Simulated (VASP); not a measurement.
# CeO3 (ReO3 type) (Pm-3m) in VASP: notebook

The runs below take CeO3 (ReO3 type) through single point, with PBE.

All numbers are computed with VASP 6.6.1; they aren't measurements. Logs are shortened: lines on timing, memory, paths and dates and some standing lists are left out, and cuts for length are marked.

## (1) The cell of the first run

The structure is cubic, space group Pm-3m (No. 221). The conventional cell has a = 4.250 Å, b = 4.250 Å, c = 4.250 Å, α = 90.00°, β = 90.00°, γ = 90.00°. Ce (site symmetry m-3m) has 6 O at 2.13 Å within 2.8 Å. O (site symmetry 4/mmm) has 2 Ce at 2.13 Å within 2.8 Å.

## (2) Single point, PBE

The input, INCAR:

```
SYSTEM = CeO3
  PREC = Accurate
  ENCUT = 520
  EDIFF = 1E-7
  ISMEAR = -1
  SIGMA = 0.06122561905347299
  LREAL = .FALSE.
  LASPH = .TRUE.
  NELM = 80
  ALGO = Normal
  ISIF = 2
  LWAVE = .FALSE.
  LCHARG = .FALSE.
  GGA = PE
  NBANDS = 23
```

The input, KPOINTS:

```
Automatic mesh
0
G
  9 9 9
  0 0 0
```

The input, POSCAR:

```
CeO3
1.0
    4.2500310771      0.0000000000      0.0000000000
    0.0000000000      4.2500310771      0.0000000000
    0.0000000000      0.0000000000      4.2500310771
Ce O
1 3
Direct
    0.0000000000      0.0000000000      0.0000000000
    0.5000000000      0.0000000000      0.0000000000
    0.0000000000      0.5000000000      0.0000000000
    0.0000000000      0.0000000000      0.5000000000
```

Potentials or basis: VASP PAW PBE potentials, release 64 (Ce, O).

Run with:

```console
$ cat potpaw_PBE.64/Ce/POTCAR potpaw_PBE.64/O/POTCAR > POTCAR
$ mpirun -np 1 vasp_std > vasp.out
```

OUTCAR:

```text
SYSTEM = CeO3
   PREC = Accurate
   ENCUT = 520
   EDIFF = 1E-7
   ISMEAR = -1
   LREAL = .FALSE.
   LASPH = .TRUE.
   NELM = 80
   ISIF = 2
   GGA = PE

 ion  position               nearest neighbor table
   1  0.000  0.000  0.000-   2 2.13   3 2.13   4 2.13   4 2.13   3 2.13   2 2.13
   2  0.500  0.000  0.000-   1 2.13   1 2.13
   3  0.000  0.500  0.000-   1 2.13   1 2.13
   4  0.000  0.000  0.500-   1 2.13   1 2.13

  LATTYP: Found a simple cubic cell.
 ALAT       =     4.2500310771

  Lattice vectors:

 A1 = (   4.2500310771,   0.0000000000,   0.0000000000)
 A2 = (   0.0000000000,   4.2500310771,   0.0000000000)
 A3 = (   0.0000000000,   0.0000000000,   4.2500310771)

Analysis of symmetry for initial positions (statically):
=====================================================================
 Subroutine PRICEL returns:
 Original cell was already a primitive cell.

 Routine SETGRP: Setting up the symmetry group for a
 simple cubic supercell.

 Subroutine GETGRP returns: Found 48 space group operations
 (whereof 48 operations were pure point group operations)
 out of a pool of 48 trial point group operations.

The static configuration has the point symmetry O_h .

Analysis of symmetry for dynamics (positions and initial velocities):
=====================================================================
 Subroutine PRICEL returns:
 Original cell was already a primitive cell.

 Routine SETGRP: Setting up the symmetry group for a
 simple cubic supercell.

 Subroutine GETGRP returns: Found 48 space group operations
 (whereof 48 operations were pure point group operations)
 out of a pool of 48 trial point group operations.

The dynamic configuration has the point symmetry O_h .

 Subroutine INISYM returns: Found 48 space group operations
 (whereof 48 operations are pure point group operations),
 and found     1 'primitive' translations

----------------------------------------------------------------------------------------

                                     Primitive cell

  volume of cell :      76.7673

  direct lattice vectors                    reciprocal lattice vectors
     4.250031077  0.000000000  0.000000000     0.235292397  0.000000000  0.000000000
     0.000000000  4.250031077  0.000000000     0.000000000  0.235292397  0.000000000
     0.000000000  0.000000000  4.250031077     0.000000000  0.000000000  0.235292397

  length of vectors
     4.250031077  4.250031077  4.250031077     0.235292397  0.235292397  0.235292397

  position of ions in fractional coordinates (direct lattice)
     0.000000000  0.000000000  0.000000000
     0.500000000  0.000000000  0.000000000
     0.000000000  0.500000000  0.000000000
     0.000000000  0.000000000  0.500000000

  ion indices of the primitive-cell ions
   primitive index   ion index
                 1           1
                 2           2
                 3           3
                 4           4

----------------------------------------------------------------------------------------

 KPOINTS: Automatic mesh

Automatic generation of k-mesh.
 Grid dimensions read from file:
 generate k-points for:    9    9    9

 Generating k-lattice:

  Cartesian coordinates                     Fractional coordinates (reciprocal lattice)
     0.026143600  0.000000000  0.000000000     0.111111111  0.000000000  0.000000000
     0.000000000  0.026143600  0.000000000     0.000000000  0.111111111  0.000000000
     0.000000000  0.000000000  0.026143600     0.000000000  0.000000000  0.111111111

  Length of vectors
     0.026143600  0.026143600  0.026143600

  Shift w.r.t. Gamma in fractional coordinates (k-lattice)
     0.000000000  0.000000000  0.000000000

 Subroutine IBZKPT returns following result:
 ===========================================

 Found     35 irreducible k-points:

 Following reciprocal coordinates:
            Coordinates               Weight
  0.000000  0.000000  0.000000      1.000000
  0.111111  0.000000  0.000000      6.000000
  0.222222  0.000000  0.000000      6.000000
  0.333333  0.000000  0.000000      6.000000
  0.444444  0.000000  0.000000      6.000000
  0.111111  0.111111  0.000000     12.000000
[... 16 lines left out ...]
  0.333333  0.333333  0.111111     24.000000
  0.444444  0.333333  0.111111     48.000000
 [... further k-points ...]
   k-points           NKPTS =     35   k-points in BZ     NKDIM =     35   number of bands    NBANDS=     23
   number of dos      NEDOS =    301   number of ions     NIONS =      4
   total plane-waves  NPLWV =  32768
   dimension x,y,z NGX =    32 NGY =   32 NGZ =   32
   dimension x,y,z NGXF=    64 NGYF=   64 NGZF=   64
   ions per type =               1   3
   NGX,Y,Z   is equivalent  to a cutoff of  12.52, 12.52, 12.52 a.u.
   NGXF,Y,Z  is equivalent  to a cutoff of  25.03, 25.03, 25.03 a.u.
 SYSTEM =  CeO3
   PREC   = accura    normal or accurate (medium, high low for compatibility)
   ISTART =      0    job   : 0-new  1-cont  2-samecut
   ICHARG =      2    charge: 1-file 2-atom 10-const
   ISPIN  =      1    spin polarized calculation?
   LNONCOLLINEAR =      F non collinear calculations
   LSORBIT =      F    spin-orbit coupling
   LASPH  =      T    aspherical Exc in radial PAW
   ENCUT  =  520.0 eV  38.22 Ry    6.18 a.u.   7.90  7.90  7.90*2*pi/ulx,y,z
   NELM   =     80;   NELMIN=  2; NELMDL= -5     # of ELM steps
   EDIFF  = 0.1E-06   stopping-criterion for ELM
   LREAL  =      F    real-space projection
   EDIFFG = 0.1E-05   stopping-criterion for IOM
   NSW    =      0    number of steps for IOM
   IBRION =     -1    ionic relax: 0-MD 1-quasi-New 2-CG
   NFREE  =      0    steps in history (QN), initial steepest desc. (CG)
   ISIF   =      2    stress and relaxation
   ISYM   =      2    0-nonsym 1-usesym 2-fastsym
   POTIM  = 0.5000    time-step for ionic-motion
   TEBEG  =    0.0;   TEEND  =   0.0 temperature during run
   PSTRESS=    0.0 pullay stress
   NELECT =      30.0000    total number of electrons
   NUPDOWN=      -1.0000    fix difference up-down
   EMIN   =  10.00;   EMAX   =-10.00  energy-range for DOS
   EFERMI =   0.00;   METHOD = LEGACY
   ISMEAR =    -1;   SIGMA  =   0.06  broadening in eV -4-tet -1-fermi 0-gaus
   EFERMI_NEDOS =   21; number of points for ismear=-14 and -15
   IALGO  =     38    algorithm
   IMIX   =      4    mixing-type and parameters
     AMIX     =   0.40;   BMIX     =  1.00
     AMIX_MAG =   1.60;   BMIX_MAG =  1.00
  volume/ion in A,a.u.               =      19.19       129.51
  Fermi-wavevector in a.u.,A,eV,Ry     =   1.196896  2.261806 19.491168  1.432560
  Thomas-Fermi vector in A             =   2.332825
   LORBIT       =      0    0 simple, 1 ext, 2 COOP (PROOUT), +10 PAW based schemes
   GGA     = PE    functional components
   LHFCALC =     F    Hartree Fock is set to
   AEXX    =    0.0000 exact exchange contribution
   IVDW    =     0    specifies the selected vdW correction
   LEPSILON=     F    determine dielectric tensor
   LRPA    =     F    only Hartree local field effects (RPA)
 non-spin polarized calculation
  energy-cutoff  :      520.00
  volume of cell :       76.77
 maximum number of plane-waves:      2103
 NGX is ok and might be reduce to    32
   NGX = 15   NGY = 15   NGZ = 15

 number of electron      29.9999982 magnetization

 Free energy of the ion-electron system (eV)
  ---------------------------------------------------
  ext. energy  EPLUGINS =         0.00000000
  ---------------------------------------------------
  free energy    TOTEN  =       -27.65995876 eV

  energy without entropy =      -27.57722219  energy(sigma->0) =      -27.61859048

 E-fermi :  -0.5209     XC(G=0):  -8.3370

 val. band max:       -0.5355924010   @ k =   0.4444   0.3333   0.3333
 cond. band min:      -0.5117841031   @ k =   0.4444   0.1111   0.1111
 fundamental gap:      0.0238082979
 Fermi energy:        -0.5209159483

 k-point     1 :       0.0000    0.0000    0.0000
  band No.  band energies     occupation
      1     -32.4166      2.00000
      2     -16.7467      2.00000
      3     -16.7467      2.00000
      4     -16.0537      2.00000
      5     -15.7026      2.00000
      6     -15.7026      2.00000
[... 15 lines left out ...]
     22       3.8537      0.00000
     23       3.8537      0.00000

 k-point     2 :       0.1111    0.0000    0.0000
  band No.  band energies     occupation
      1     -32.4109      2.00000
      2     -17.2930      2.00000
      3     -16.7455      2.00000
      4     -16.2586      2.00000
      5     -15.6982      2.00000
      6     -15.6982      2.00000
[... 15 lines left out ...]
     22       3.8369      0.00000
     23       3.8369      0.00000

 k-point     3 :       0.2222    0.0000    0.0000
  band No.  band energies     occupation
      1     -32.3969      2.00000
      2     -18.0572      2.00000
      3     -16.7431      2.00000
      4     -16.2857      2.00000
      5     -15.6873      2.00000
      6     -15.6873      2.00000
[... 15 lines left out ...]
     22       3.8105      0.00000
     23       3.8105      0.00000

 k-point     4 :       0.3333    0.0000    0.0000
  band No.  band energies     occupation
      1     -32.3809      2.00000
      2     -18.6143      2.00000
      3     -16.7405      2.00000
      4     -16.2880      2.00000
      5     -15.6748      2.00000
      6     -15.6748      2.00000
[... 15 lines left out ...]
     22       3.7939      0.00000
     23       3.7939      0.00000

 k-point     5 :       0.4444    0.0000    0.0000
  band No.  band energies     occupation
      1     -32.3705      2.00000
      2     -18.9025      2.00000
      3     -16.7390      2.00000
      4     -16.2871      2.00000
      5     -15.6666      2.00000
      6     -15.6666      2.00000
[... 434 lines left out ...]
 k-point    22 :       0.4444    0.2222    0.1111
  band No.  band energies     occupation
      1     -32.3455      2.00000
      2     -18.8918      2.00000
      3     -18.0319      2.00000
      4     -17.2108      2.00000
      5     -14.7833      2.00000
      6     -13.5021      2.00000
[... 15 lines left out ...]
     22       3.0832      0.00000
     23       3.4763      0.00000

 k-point    23 :       0.3333    0.3333    0.1111
  band No.  band energies     occupation
      1     -32.3400      2.00000
      2     -18.6163      2.00000
      3     -18.5746      2.00000
      4     -17.2137      2.00000
      5     -14.7778      2.00000
      6     -12.3717      2.00000
[... 15 lines left out ...]
     22       2.8436      0.00000
     23       3.4574      0.00000

 k-point    24 :       0.4444    0.3333    0.1111
  band No.  band energies     occupation
      1     -32.3294      2.00000
      2     -18.8850      2.00000
      3     -18.5908      2.00000
      4     -17.2113      2.00000
      5     -14.7707      2.00000
      6     -12.2909      2.00000
[... 15 lines left out ...]
     22       2.8246      0.00000
     23       3.4439      0.00000

 [... further k-points ...]
[... 5 lines left out ...]
  --------------------------------------------------------------------------------------
  -------------------------------------------------------------------------------------
  Total        1.5513314      1.5513314      1.5513314     -0.0000000     -0.0000000     -0.0000000
  in kB       32.3771678     32.3771678     32.3771678     -0.0000000     -0.0000000     -0.0000000
  external PRESSURE =      32.3771678 kB  Pullay stress =       0.0000000 kB

 VOLUME and BASIS-vectors are now :
 -----------------------------------------------------------------------------
  energy-cutoff  :      520.00
  volume of cell :       76.77
      direct lattice vectors                 reciprocal lattice vectors
     4.250031077  0.000000000  0.000000000     0.235292397  0.000000000  0.000000000
     0.000000000  4.250031077  0.000000000     0.000000000  0.235292397  0.000000000
     0.000000000  0.000000000  4.250031077     0.000000000  0.000000000  0.235292397

 POSITION                                       TOTAL-FORCE (eV/Angst)
 -----------------------------------------------------------------------------------
      0.00000      0.00000      0.00000         0.000000      0.000000      0.000000
      2.12502      0.00000      0.00000         0.000000      0.000000      0.000000
      0.00000      2.12502      0.00000         0.000000      0.000000      0.000000
      0.00000      0.00000      2.12502         0.000000      0.000000      0.000000
 -----------------------------------------------------------------------------------
    total drift:                                0.000000      0.000000     -0.000000

  FREE ENERGIE OF THE ION-ELECTRON SYSTEM (eV)
  ---------------------------------------------------
  free  energy   TOTEN  =       -27.6599587637 eV

  energy  without entropy=      -27.5772221873  energy(sigma->0) =      -27.61859048
```

Run time: 53 s. Hardware: 1 thread of Intel Xeon Platinum 8488C (Sapphire Rapids), shared host; peak memory 0.22 GiB.

Results:

```
Free energy            : -27.6600 eV
Pressure               : 3.2 GPa
Band gap on the k mesh : zero (band 15 reaches 0.04 eV, above the bottom of band 16 at -0.81 eV)
```

Levels at points of the mesh, in eV from the Fermi level:
| k point | band 12 | band 13 | band 14 | band 15 | band 16 | band 17 | band 18 | band 19 |
| --- | --- | --- | --- | --- | --- | --- | --- | --- |
| (0.00, 0.00, 0.00) | -0.88 | -0.88 | 0.56 | 0.56 | 0.56 | 2.75 | 3.31 | 3.31 |

Caveat: spin-orbit coupling is left out, which moves the levels of the heavy elements; the run has no spin polarisation; without U or exact exchange the f levels are misplaced, which can close gaps and shift moments and volumes. With open d or f shells a metallic result of PBE can be an artefact of self-interaction; +U or a hybrid may open a gap.

(Part 1 of 2 ends here.)
